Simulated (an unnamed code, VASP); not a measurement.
Two plane-wave programs on As

The input INCAR:

```
SYSTEM = As
ALGO     = Normal         ! electronic algorithm
EDIFF    = 1E-6           ! SCF threshold, eV
ENCUT    = 510            ! plane-wave cutoff, eV
GGA      = PE             ! functional
GGA_COMPAT= .FALSE.      
ISIF     = 2              ! what is computed and relaxed
ISMEAR   = 0              ! smearing method
LASPH    = .TRUE.         ! aspherical terms in the spheres
LCHARG   = .FALSE.        ! write CHGCAR
LREAL    = .FALSE.        ! projectors in reciprocal space
LWAVE    = .FALSE.        ! write WAVECAR
NBANDS   = 22             ! bands
NELM     = 120            ! most SCF steps
PREC     = Accurate       ! precision mode
SIGMA    = 0.1            ! smearing width, eV
```

File KPOINTS:

```
k-points
0
G
  6 6 4
  0 0 0
```

File POSCAR:

```
As
1.0
    2.9655314921     -1.8820669047      0.0000000000
    2.9655314921      1.8820669047      0.0000000000
   -2.1570385810      0.0000000000      4.1143003431
As
2
Direct
    0.0640000000      0.0640000000      0.1530000000
    0.9360000000      0.9360000000      0.8470000000
```

Input for the unnamed code:

```yaml
crystal:
  lattice:
    - [2.9655314921, -1.8820669047, 0.0]
    - [2.9655314921, 1.8820669047, 0.0]
    - [-2.157038581, 0.0, 4.1143003431]
  atoms:
    - { symbol: As, position: [0.064, 0.064, 0.153] }
    - { symbol: As, position: [0.936, 0.936, 0.847] }
basis:
  ecutwfc: 420
kpoints:
  mp_grid: { grid: [6, 6, 4] }
hamiltonian:
  xc: pbe
scf:
  occupations: { method: gaussian, width: 0.1 }
  lower_state_search: "off"
output:
  forces: true
  stress: true
  eigenvalues: true
```

Alike in both runs: task single point; functional PBE; k mesh 6 × 6 × 4; occupations gaussian, width 0.1 eV; no spin polarisation.

|  | VASP | unnamed code |
| --- | --- | --- |
| version | VASP 6.6.1 | unnamed code |
| potentials or method | VASP PAW PBE potentials, release 64 (As_d) | scalar-relativistic, plane waves, PAW |
| plane-wave cutoff (eV) | 510 | 420 |
| valence electrons in the cell | 30 | 30 |

The unnamed code gave:

* gap on the k mesh at the Fermi level (eV): none
* rms of the force components (eV/Å): 121.656

Q: Which values does VASP return?

A: gap on the k mesh at the Fermi level (eV): none; rms of the force components (eV/Å): 115.940.

Atom by atom the forces differ by 5.716 eV/Å (rms over components). A gap of «none» marks a metal or a gap that the smearing closes.

The k mesh is coarse, so the values compare programs but aren't converged.
